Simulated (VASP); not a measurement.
A run of VASP 6.6.1:

File INCAR:

```
SYSTEM = AlP
ALGO = Normal ; DIPOL = 0.5 0.5 0.500
EDIFF = 1E-6 ; ENCUT = 400
GGA_COMPAT = .False. ; IDIPOL = 3
ISIF = 2 ; ISMEAR = 0
LASPH = .True. ; LCHARG = .False.
LDIPOL = .True. ; LREAL = .False.
LWAVE = .False. ; NBANDS = 11
NELM = 120 ; NELMDL = -8
PREC = Accurate ; SIGMA = 0.02
```

File KPOINTS:

```
k-points
0
Gamma
  9 9 1
  0 0 0
```

POSCAR

```
AlP
1.0
    3.9640000000      0.0000000000      0.0000000000
   -1.9820000000      3.4329247006      0.0000000000
    0.0000000000      0.0000000000     28.0000000000
Al P
1 1
Direct
    0.3333333333      0.6666666667      0.5153035714
    0.6666666667      0.3333333333      0.4846964286
```

Potentials or basis: VASP PAW LDA potentials, release 64 (Al, P).

The run is started by

```sh
$ cat potpaw_LDA.64/Al/POTCAR potpaw_LDA.64/P/POTCAR > POTCAR
$ mpirun -np 1 vasp_std > vasp.out
```

Hardware: 1 thread of Intel Xeon 8481C, with other jobs on the host.

**Question.** How long does it take, and how much memory?

**Answer.** Wall time 2.4 min on 1 thread of Intel Xeon 8481C (shared host), peak memory 0.29 GiB. Counts: scf iterations 26, k points 12.
